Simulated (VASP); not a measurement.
# LaGa11O17 (a cell with a defect) in VASP: a series of runs

LaGa11O17 (a cell with a defect) is run at these levels: PBE; tasks: single point.

Program: VASP 6.6.1. These are calculated values, not measurements. Logs are shortened: lines on timing, memory, paths and dates and some standing lists are left out, and cuts for length are marked.

### 1 The cell of the first run

The cell holds a defect, 29 atoms: a = 9.250 Å, b = 5.877 Å, c = 6.416 Å, α = 103.29°, β = 103.90°, γ = 90.00°.

### 2 Single point, PBE

INCAR reads:

```
ALGO = Normal ; EDIFF = 1E-6
ENCUT = 520 ; GGA = PE
GGA_COMPAT = F ; ISIF = 2
ISMEAR = -1 ; LASPH = T
LCHARG = T ; LELF = T
LMAXMIX = 6 ; LREAL = F
LVHAR = T ; LWAVE = F
NBANDS = 148 ; NELECT = 254.0
NELM = 200 ; PREC = Accurate
SIGMA = 0.01
```

KPOINTS reads:

```
k-points
0
Gamma
  1 1 1
```

POSCAR reads:

```
LaGa11O17
1.0
    0.0000000000      9.2496621800      0.0000000000
   -1.3977182400      0.0000000000      5.7085775500
    6.2279771500     -1.5416103600      0.0067278600
Ga O La
11 17 1
Direct
    0.0939669007      0.6903642190      0.6278843944
    0.2099216466      0.3342448208      0.2905113553
    0.2893505677      0.1982616041      0.7812674554
    0.0405408348      0.7961276657      0.1235876660
    0.5459464441      0.3023426799      0.3166482200
    0.6444753472      0.1859186023      0.8535018183
    0.4424685016      0.8182187126      0.4805430635
    0.7470254904      0.6329603126      0.7022990080
    0.9040438654      0.3086303702      0.2756593765
    0.9703727859      0.2221767823      0.7728473347
    0.7827413167      0.8561307593      0.3066603380
    0.1603423144      0.7547473159     -0.0645946349
    0.1594702077      0.2527827682      0.9616674791
    0.2486619125      0.4211153518      0.6179315556
    0.0552611371      0.5730249324      0.3110551554
    0.0646394498      0.1030763159      0.2910074336
    0.2925504912      0.8897275224      0.6442524258
    0.4864730344      0.2963684106      0.9757849759
    0.6201506862      0.3611557709      0.6336746127
    0.3782186597      0.5179839416      0.2992778487
    0.4347791980      0.0122574377      0.2847066393
    0.5880226100      0.8624404922      0.7570859194
    0.8337487788      0.7340172909      0.0262151501
    0.8460155405      0.2463501557      0.9594479816
    0.9210708309      0.4573797657      0.6088322018
    0.6612160305      0.6551104609      0.3837966619
    0.7199150157      0.1414978431      0.2437014587
    0.9379233486      0.9249498018      0.5754172057
    0.4150437530      0.7059148346      0.9647084271
```

Potentials or basis: VASP PAW PBE potentials, release 64 (Ga_d, O, La).

Started as:

```
> cat potpaw_PBE.64/Ga_d/POTCAR potpaw_PBE.64/O/POTCAR potpaw_PBE.64/La/POTCAR > POTCAR
> mpirun -np 1 vasp_gam > vasp.out
```

OUTCAR:

```text
EDIFF = 1E-6
   ENCUT = 520
   GGA = PE
   ISIF = 2
   ISMEAR = -1
   LASPH = T
   LREAL = F
   NELECT = 254.0
   NELM = 200
   PREC = Accurate

 ion  position               nearest neighbor table
   1  0.094  0.690  0.628-  12 1.87  15 1.93  28 2.02  25 2.07  14 2.13  17 2.15  29 3.21
   2  0.210  0.334  0.291-  20 1.88  16 1.91  14 1.99  13 1.99  15 2.01   9 2.81
   3  0.289  0.198  0.781-  17 1.83  13 1.84  14 1.84  18 1.95  29 3.06
   4  0.041  0.796  0.124-  12 1.80  16 1.86  23 1.87  15 1.96  11 2.89
   5  0.546  0.302  0.317-  19 1.93  21 1.93  27 1.96  20 2.00  18 2.11  26 2.23
   6  0.644  0.186  0.854-  24 1.83  18 1.87  22 1.89  19 1.90
   7  0.442  0.818  0.481-  21 1.87  20 1.88  22 1.92  17 1.92  26 2.39  29 3.17
   8  0.747  0.633  0.702-  19 1.88  23 1.99  22 2.03  26 2.04  25 2.05
   9  0.904  0.309  0.276-  27 1.91  16 1.91  24 1.92  15 2.03  25 2.08   2 2.81
  10  0.970  0.222  0.773-  24 1.83  13 1.85  28 1.88  25 1.91
  11  0.783  0.856  0.307-  26 1.85  27 1.87  28 1.92  23 1.95   4 2.89
  12  0.160  0.755  0.935-   4 1.80   1 1.87  29 2.34
  13  0.159  0.253  0.962-   3 1.84  10 1.85   2 1.99
  14  0.249  0.421  0.618-   3 1.84   2 1.99   1 2.13  29 2.60
  15  0.055  0.573  0.311-   1 1.93   4 1.96   2 2.01   9 2.03
  16  0.065  0.103  0.291-   4 1.86   2 1.91   9 1.91
  17  0.293  0.890  0.644-   3 1.83   7 1.92   1 2.15  29 2.57
  18  0.486  0.296  0.976-   6 1.87   3 1.95   5 2.11  29 2.51
  19  0.620  0.361  0.634-   8 1.88   6 1.90   5 1.93
  20  0.378  0.518  0.299-   2 1.88   7 1.88   5 2.00  29 2.72
  21  0.435  0.012  0.285-   7 1.87   5 1.93  29 2.37
  22  0.588  0.862  0.757-   6 1.89   7 1.92   8 2.03  29 2.60
  23  0.834  0.734  0.026-   4 1.87  11 1.95   8 1.99
  24  0.846  0.246  0.959-   6 1.83  10 1.83   9 1.92
  25  0.921  0.457  0.609-  10 1.91   8 2.05   1 2.07   9 2.08
  26  0.661  0.655  0.384-  11 1.85   8 2.04   5 2.23   7 2.39
  27  0.720  0.141  0.244-  11 1.87   9 1.91   5 1.96
  28  0.938  0.925  0.575-  10 1.88  11 1.92   1 2.02
  29  0.415  0.706  0.965-  12 2.34  21 2.37  18 2.51  17 2.57  14 2.60  22 2.60  20 2.72   3 3.06
                             7 3.17   1 3.21

  LATTYP: Found a triclinic cell.
 ALAT       =     5.8771994966
 B/A-ratio  =     1.6412011407
 C/A-ratio  =     2.7541529852
 COS(alpha) =     0.0064926560
 COS(beta)  =     0.5439765005
 COS(gamma) =     0.7621873503

  Lattice vectors:

 A1 = (   1.3977182400,   0.0000000000,  -5.7085775500)
 A2 = (   7.6256953900,  -1.5416103600,  -5.7018496900)
 A3 = (  -9.6605178200,  -6.1664414600, -11.4306108200)

Analysis of symmetry for initial positions (statically):
=====================================================================
 Subroutine PRICEL returns:
 Original cell was already a primitive cell.

 Routine SETGRP: Setting up the symmetry group for a
 triclinic supercell.

 Subroutine GETGRP returns: Found  1 space group operations
 (whereof  1 operations were pure point group operations)
 out of a pool of  2 trial point group operations.

The static configuration has the point symmetry C_1 .

Analysis of symmetry for dynamics (positions and initial velocities):
=====================================================================
 Subroutine PRICEL returns:
 Original cell was already a primitive cell.

 Routine SETGRP: Setting up the symmetry group for a
 triclinic supercell.

 Subroutine GETGRP returns: Found  1 space group operations
 (whereof  1 operations were pure point group operations)
 out of a pool of  2 trial point group operations.

The dynamic configuration has the point symmetry C_1 .

 Subroutine INISYM returns: Found  1 space group operations
 (whereof  1 operations are pure point group operations),
 and found     1 'primitive' translations

----------------------------------------------------------------------------------------

                                     Primitive cell

  volume of cell :     328.9392

  direct lattice vectors                    reciprocal lattice vectors
     0.000000000  9.249662180  0.000000000     0.026753887  0.108112056  0.006550563
    -1.397718240  0.000000000  5.708577550    -0.000189185  0.000000000  0.175128666
     6.227977150 -1.541610360  0.006727860     0.160523321  0.000000000  0.039303377

  length of vectors
     9.249662180  5.877199497  6.415941641     0.111565663  0.175128768  0.165264914

  position of ions in fractional coordinates (direct lattice)
     0.093966901  0.690364219  0.627884394
     0.209921647  0.334244821  0.290511355
     0.289350568  0.198261604  0.781267455
     0.040540835  0.796127666  0.123587666
     0.545946444  0.302342680  0.316648220
     0.644475347  0.185918602  0.853501818
[... 21 lines left out ...]
     0.937923349  0.924949802  0.575417206
     0.415043753  0.705914835  0.964708427

  ion indices of the primitive-cell ions
   primitive index   ion index
                 1           1
                 2           2
                 3           3
                 4           4
                 5           5
                 6           6
[... 21 lines left out ...]
                28          28
                29          29

----------------------------------------------------------------------------------------

 KPOINTS: k-points

Automatic generation of k-mesh.
 Grid dimensions read from file:
 generate k-points for:    1    1    1

 Generating k-lattice:

  Cartesian coordinates                     Fractional coordinates (reciprocal lattice)
     0.026753887  0.108112056  0.006550563     1.000000000  0.000000000  0.000000000
    -0.000189185  0.000000000  0.175128666     0.000000000  1.000000000  0.000000000
     0.160523321  0.000000000  0.039303377     0.000000000 -0.000000000  1.000000000

  Length of vectors
     0.111565663  0.175128768  0.165264914

  Shift w.r.t. Gamma in fractional coordinates (k-lattice)
     0.000000000  0.000000000  0.000000000

 Subroutine IBZKPT returns following result:
 ===========================================

 Found      1 irreducible k-points:

 Following reciprocal coordinates:
            Coordinates               Weight
  0.000000  0.000000  0.000000      1.000000
   k-points           NKPTS =      1   k-points in BZ     NKDIM =      1   number of bands    NBANDS=    148
   number of dos      NEDOS =    301   number of ions     NIONS =     29
   total plane-waves  NPLWV = 161280
   dimension x,y,z NGX =    70 NGY =   48 NGZ =   48
   dimension x,y,z NGXF=   140 NGYF=   96 NGZF=   96
   ions per type =              11  17   1
   NGX,Y,Z   is equivalent  to a cutoff of  12.58, 13.58, 12.44 a.u.
   NGXF,Y,Z  is equivalent  to a cutoff of  25.16, 27.16, 24.87 a.u.
 SYSTEM =  unknown system
   PREC   = accura    normal or accurate (medium, high low for compatibility)
   ISTART =      0    job   : 0-new  1-cont  2-samecut
   ICHARG =      2    charge: 1-file 2-atom 10-const
   ISPIN  =      1    spin polarized calculation?
   LNONCOLLINEAR =      F non collinear calculations
   LSORBIT =      F    spin-orbit coupling
   LASPH  =      T    aspherical Exc in radial PAW
   ENCUT  =  520.0 eV  38.22 Ry    6.18 a.u.  17.20 10.93 11.93*2*pi/ulx,y,z
   NELM   =    200;   NELMIN=  2; NELMDL= -5     # of ELM steps
   EDIFF  = 0.1E-05   stopping-criterion for ELM
   LREAL  =      F    real-space projection
   EDIFFG = 0.1E-04   stopping-criterion for IOM
   NSW    =      0    number of steps for IOM
   IBRION =     -1    ionic relax: 0-MD 1-quasi-New 2-CG
   NFREE  =      0    steps in history (QN), initial steepest desc. (CG)
   ISIF   =      2    stress and relaxation
   ISYM   =      2    0-nonsym 1-usesym 2-fastsym
   POTIM  = 0.5000    time-step for ionic-motion
   TEBEG  =    0.0;   TEEND  =   0.0 temperature during run
   PSTRESS=    0.0 pullay stress
   NELECT =     254.0000    total number of electrons
   NUPDOWN=      -1.0000    fix difference up-down
   EMIN   =  10.00;   EMAX   =-10.00  energy-range for DOS
   EFERMI =   0.00;   METHOD = LEGACY
   ISMEAR =    -1;   SIGMA  =   0.01  broadening in eV -4-tet -1-fermi 0-gaus
   EFERMI_NEDOS =   21; number of points for ismear=-14 and -15
   IALGO  =     38    algorithm
   IMIX   =      4    mixing-type and parameters
     AMIX     =   0.40;   BMIX     =  1.00
     AMIX_MAG =   1.60;   BMIX_MAG =  1.00
  volume/ion in A,a.u.               =      11.34        76.54
  Fermi-wavevector in a.u.,A,eV,Ry     =   1.501922  2.838222 30.691630  2.255771
  Thomas-Fermi vector in A             =   2.613230
   LORBIT       =      0    0 simple, 1 ext, 2 COOP (PROOUT), +10 PAW based schemes
   GGA     = PE    functional components
   LHFCALC =     F    Hartree Fock is set to
   AEXX    =    0.0000 exact exchange contribution
   IVDW    =     0    specifies the selected vdW correction
   LEPSILON=     F    determine dielectric tensor
   LRPA    =     F    only Hartree local field effects (RPA)
 non-spin polarized calculation
  energy-cutoff  :      520.00
  volume of cell :      328.94
 maximum number of plane-waves:      4413
 NGX is ok and might be reduce to    70
   NGX = 35   NGY = 21   NGZ = 23

 number of electron     253.9999991 magnetization

 Free energy of the ion-electron system (eV)
  ---------------------------------------------------
  ext. energy  EPLUGINS =         0.00000000
  ---------------------------------------------------
  free energy    TOTEN  =      -184.38628623 eV

  energy without entropy =     -184.38628623  energy(sigma->0) =     -184.38628623

 E-fermi :   4.5214     XC(G=0): -11.2467

 val. band max:        4.2533115706   @ k =   0.0000   0.0000   0.0000
 cond. band min:       5.9195995493   @ k =   0.0000   0.0000   0.0000
 fundamental gap:      1.6662879787
 Fermi energy:         4.5214027483

 k-point     1 :       0.0000    0.0000    0.0000
  band No.  band energies     occupation
      1     -25.9518      2.00000
      2     -14.6057      2.00000
      3     -14.1162      2.00000
      4     -13.8891      2.00000
      5     -13.7888      2.00000
      6     -13.6270      2.00000
[... 131 lines left out ...]
    138       9.4994      0.00000
    139       9.6324      0.00000
 [bands above 139 left out]

------------------------ aborting loop because EDIFF is reached ----------------------------------------

  FORCE on cell =-STRESS in cart. coord.  units (eV):
  Direction    XX          YY          ZZ          XY          YZ          ZX
  --------------------------------------------------------------------------------------
  -------------------------------------------------------------------------------------
  Total      -19.7296494     -6.8990205     -3.9159250     -0.5904751      1.4891753     -0.1778507
  in kB      -96.0979907    -33.6033345    -19.0734524     -2.8760507      7.2533858     -0.8662646
  external PRESSURE =     -49.5915925 kB  Pullay stress =       0.0000000 kB

 VOLUME and BASIS-vectors are now :
 -----------------------------------------------------------------------------
  energy-cutoff  :      520.00
  volume of cell :      328.94
      direct lattice vectors                 reciprocal lattice vectors
     0.000000000  9.249662180  0.000000000     0.026753887  0.108112056  0.006550563
    -1.397718240  0.000000000  5.708577550    -0.000189185  0.000000000  0.175128666
     6.227977150 -1.541610360  0.006727860     0.160523321  0.000000000  0.039303377

 POSITION                                       TOTAL-FORCE (eV/Angst)
 -----------------------------------------------------------------------------------
      2.94552     -0.09879      3.94522         0.013804      0.016090      0.013107
      1.34212      1.49385      1.91002        -0.001566      0.041727     -0.029216
      4.58860      1.47198      1.13705        -0.002628      0.004304      0.006316
     -0.34306      0.18447      4.54559         0.000462      0.024813     -0.001221
      1.54949      4.56167      1.72808        -0.009750      0.000883      0.009355
      5.05573      4.64541      1.06707         0.009123      0.006918      0.006132
[... 21 lines left out ...]
      2.29087      7.78840      5.28402        -0.002841      0.006989      0.001503
      5.02151      2.35181      4.03626         0.009548     -0.015336     -0.000020
 -----------------------------------------------------------------------------------
    total drift:                               -0.000131      0.000335     -0.000691

  FREE ENERGIE OF THE ION-ELECTRON SYSTEM (eV)
  ---------------------------------------------------
  free  energy   TOTEN  =      -184.3862862309 eV

  energy  without entropy=     -184.3862862309  energy(sigma->0) =     -184.38628623
```

Run time: 2.6 min. Hardware: 1 thread of Intel Xeon 8481C, shared host; peak memory 0.39 GiB.

What came out:

```
Free energy   : -184.3863 eV
Largest force : 0.057 eV/Å
```

Forces on the atoms (eV/Å):
```
Ga   0.014  0.016  0.013
Ga  -0.002  0.042 -0.029
Ga  -0.003  0.004  0.006
Ga   0.000  0.025 -0.001
Ga  -0.010  0.001  0.009
Ga   0.009  0.007  0.006
Ga  -0.017  0.013 -0.003
Ga   0.020  0.004  0.018
Ga  -0.006 -0.021  0.019
Ga   0.018 -0.010 -0.003
Ga  -0.012 -0.005 -0.006
O    0.030  0.048 -0.008
O    0.014 -0.002  0.005
O    0.002  0.007  0.006
O   -0.018 -0.013  0.023
O    0.025  0.006 -0.026
O    0.008 -0.011 -0.018
O    0.005 -0.013  0.032
O    0.009 -0.024 -0.018
O   -0.022  0.005  0.019
O   -0.036 -0.015 -0.023
O    0.037 -0.016 -0.009
O   -0.016 -0.014 -0.010
O   -0.012  0.006 -0.001
O   -0.013  0.008  0.005
O   -0.016 -0.026 -0.014
O   -0.014 -0.012  0.005
O   -0.003  0.007  0.002
La   0.010 -0.015  0.000
```

Levels at points of the mesh, in eV from the Fermi level:
| k point | band 124 | band 125 | band 126 | band 127 | band 128 | band 129 | band 130 | band 131 |
| --- | --- | --- | --- | --- | --- | --- | --- | --- |
| (0.00, 0.00, 0.00) | -0.77 | -0.68 | -0.51 | -0.27 | 1.40 | 4.11 | 4.29 | 4.36 |

Caveat: the k points lie up to 1.10 Å⁻¹ apart, too coarse for converged energies, forces and pressures; the cell carries a net charge on a neutralising background, which shifts energy and pressure; the cell is charged against a uniform background, so pressure and absolute levels hang on convention; spin-orbit coupling is left out, which moves the levels of the heavy elements.

### 3 Single point, PBE

INCAR reads:

```
PREC = Accurate
ENCUT = 520
EDIFF = 1E-6
ISMEAR = -1
SIGMA = 0.01
LREAL = False
LASPH = True
NELM = 200
ALGO = Normal
ISIF = 2
LWAVE = False
LCHARG = True
GGA = PE
LELF = True
LVHAR = True
NBANDS = 148
GGA_COMPAT = False
LMAXMIX = 6
```

KPOINTS reads:

```
Automatic mesh
0
Gamma
  1 1 1
```

POSCAR reads:

```
LaGa11O17
1.0
    0.0000000000      9.2496621800      0.0000000000
   -1.3977182400      0.0000000000      5.7085775500
    6.2279771500     -1.5416103600      0.0067278600
Ga O La
11 17 1
Direct
    0.1076073530      0.6843337668      0.6838165404
    0.2182473182      0.2933508098      0.3213730124
    0.2946359592      0.2299457088      0.8326702534
    0.0274367171      0.7821939775      0.1737581503
    0.5516281716      0.2989885235      0.3201355215
    0.6532309912      0.2257256709      0.8339208321
    0.3801171066      0.7797751603      0.1557740084
    0.7899430333      0.6781598443      0.6895115831
    0.8883711780      0.3136639473      0.3212065125
    0.9732876905      0.2002634717      0.8300471859
    0.6814274064      0.7877623623      0.1882416705
    0.1747491132      0.7338713107      0.0079833814
    0.1639965585      0.2630557167      1.0084991679
    0.2673162005      0.4315640034      0.6466274333
    0.0593917432      0.5691355169      0.3593661375
    0.0469457879      0.0974424920      0.3082670508
    0.2415683130      0.9297865397      0.6675871645
    0.4973853992      0.2250021555      0.9759041291
    0.6147992515      0.4276016586      0.6489093554
    0.3933429494      0.5343938519      0.3097944947
    0.3894960883      0.0866714739      0.3389145864
    0.6528728202      0.9286876891      0.6617716512
    0.8235522767      0.7385154030      0.0133103329
    0.8427581410      0.2797137748      1.0067427825
    0.9423281962      0.4209132993      0.6499524803
    0.7287962493      0.5653311101      0.3609641702
    0.7154522990      0.1070869093      0.2968364016
    0.9498611109      0.8877289339      0.7010457518
    0.4499525583      0.7429314848      0.6794143243
```

Potentials or basis: VASP PAW PBE potentials, release 64 (Ga_d, O, La).

Started as:

```
> cat potpaw_PBE.64/Ga_d/POTCAR potpaw_PBE.64/O/POTCAR potpaw_PBE.64/La/POTCAR > POTCAR
> mpirun -np 1 vasp_gam > vasp.out
```

Wall time 2.9 min (1 thread of Intel Xeon 8481C, shared host); peak memory 0.4 GiB.

Results (log left out):

| Property | Result |
| --- | --- |
| Free energy | -172.0176 eV |
| Pressure | 8.4 GPa |
| Largest force | 0.058 eV/Å |

Forces on the atoms (eV/Å):
```
Ga   0.008  0.006  0.002
Ga  -0.005 -0.002  0.009
Ga  -0.002 -0.005  0.004
Ga   0.008 -0.001  0.005
Ga  -0.003  0.008  0.002
Ga  -0.002  0.011  0.008
Ga  -0.026  0.048  0.001
Ga   0.010 -0.010 -0.003
Ga  -0.009  0.002 -0.007
Ga  -0.007 -0.008 -0.018
Ga  -0.014 -0.041  0.003
O   -0.006  0.001 -0.009
O    0.008  0.007  0.009
O    0.005  0.028  0.034
O   -0.006  0.013 -0.008
O    0.011 -0.005 -0.014
O   -0.011  0.047 -0.020
O    0.013 -0.001 -0.004
O    0.005 -0.032  0.032
O    0.022 -0.014  0.010
O    0.028 -0.006 -0.015
O   -0.015 -0.050 -0.024
O   -0.012 -0.005 -0.008
O    0.011 -0.002  0.011
O    0.011  0.004 -0.008
O   -0.007 -0.002 -0.010
O    0.001  0.005 -0.017
O   -0.006  0.001  0.026
La  -0.012  0.003  0.010
```

Stress tensor (GPa, compression positive):
```
 6.71 -0.19 -0.91
-0.19  7.93 -0.07
-0.91 -0.07 10.46
```

Levels at points of the mesh, in eV from the Fermi level:
```tsv
k point	band 124	band 125	band 126	band 127	band 128	band 129	band 130	band 131	band 132	band 133
(0.00, 0.00, 0.00)	-0.73	-0.53	-0.39	-0.33	-0.30	2.67	3.16	4.60	4.85	4.99
```

Caveat: the k points lie up to 1.10 Å⁻¹ apart, too coarse for converged energies, forces and pressures; spin-orbit coupling is left out, which moves the levels of the heavy elements.
